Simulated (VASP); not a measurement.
Input of a VASP 6.6.1 run:

File INCAR:

```
ALGO = Normal ; EDIFF = 1E-6
ENCUT = 520 ; GGA = PS
ISIF = 2 ; ISMEAR = 0
LASPH = True ; LCHARG = False
LREAL = Auto ; LWAVE = False
NBANDS = 86 ; NELM = 60
PREC = Accurate ; SIGMA = 0.05
```

File KPOINTS:

```
k-points
0
Gamma
  3 3 2
```

File POSCAR:

```
K4Mg3VF12
1.0
    3.9897000000      3.9897000000      0.0000000000
   -3.9897000000      3.9897000000      0.0000000000
    0.0000000000      0.0000000000      7.9794000000
K V Mg F
4 1 3 12
Direct
    0.5000000000      0.0000000000      0.2512002981
    0.5000000000      0.0000000000      0.7487997019
    0.0000000000      0.5000000000      0.2512002981
    0.0000000000      0.5000000000      0.7487997019
    0.0000000000      0.0000000000      0.0000000000
    0.0000000000      0.0000000000      0.5000000000
    0.5000000000      0.5000000000      0.0000000000
    0.5000000000      0.5000000000      0.5000000000
    0.2562295092      0.7437704908      0.0000000000
    0.2502879233      0.7497120767      0.5000000000
    0.7437704908      0.2562295092      0.0000000000
    0.7497120767      0.2502879233      0.5000000000
    0.2562295092      0.2562295092      0.0000000000
    0.2502879233      0.2502879233      0.5000000000
    0.7437704908      0.7437704908      0.0000000000
    0.7497120767      0.7497120767      0.5000000000
    0.0000000000      0.0000000000      0.2567536721
    0.0000000000      0.0000000000      0.7432463279
    0.5000000000      0.5000000000      0.2510090051
    0.5000000000      0.5000000000      0.7489909949
```

Potentials or basis: VASP PAW PBE potentials, release 64 (K_sv, V_sv, Mg, F).

The run is started by

```bash
$ cat potpaw_PBE.64/K_sv/POTCAR potpaw_PBE.64/V_sv/POTCAR potpaw_PBE.64/Mg/POTCAR potpaw_PBE.64/F/POTCAR > POTCAR
$ mpirun -np 1 vasp_std > vasp.out
```

Q: Estimate the largest force.

A: 0.235 eV/Å.

Q: Predict the pressure.

A: 1.1 GPa.

Q: Estimate the band gap on the k mesh.

A: Zero (an odd number of electrons rules out a gap without spin polarisation).

Forces on the atoms (eV/Å):
```
K    0.000  0.000 -0.015
K    0.000  0.000  0.015
K    0.000  0.000 -0.015
K    0.000  0.000  0.015
V    0.000  0.000  0.000
Mg   0.000  0.000  0.000
Mg   0.000  0.000  0.000
Mg   0.000  0.000  0.000
F   -0.235  0.000  0.000
F   -0.004  0.000  0.000
F    0.235  0.000  0.000
F    0.004  0.000  0.000
F    0.000 -0.235  0.000
F    0.000 -0.004  0.000
F    0.000  0.235  0.000
F    0.000  0.004  0.000
F    0.000  0.000 -0.223
F    0.000  0.000  0.223
F    0.000  0.000 -0.010
F    0.000  0.000  0.010
```

Caveat: the k points lie up to 0.39 Å⁻¹ apart, too coarse for converged energies and pressures of a metal; the PAW data sets were made with another functional, which shifts forces and pressure a little; an odd number of electrons without spin polarisation forces a metal; a magnetic or distorted state may lie lower; the run has no spin polarisation; semilocal functionals often make such compounds metallic where correlation or magnetic order opens a gap, which also shifts bond lengths. With open d or f shells a metallic result of PBEsol can be an artefact of self-interaction; +U or a hybrid may open a gap.

Run time: the PBEsol single point behind this (20 atoms in its input) took 8.1 min on one MPI rank of Intel Xeon 8259CL. The host was shared with other jobs.
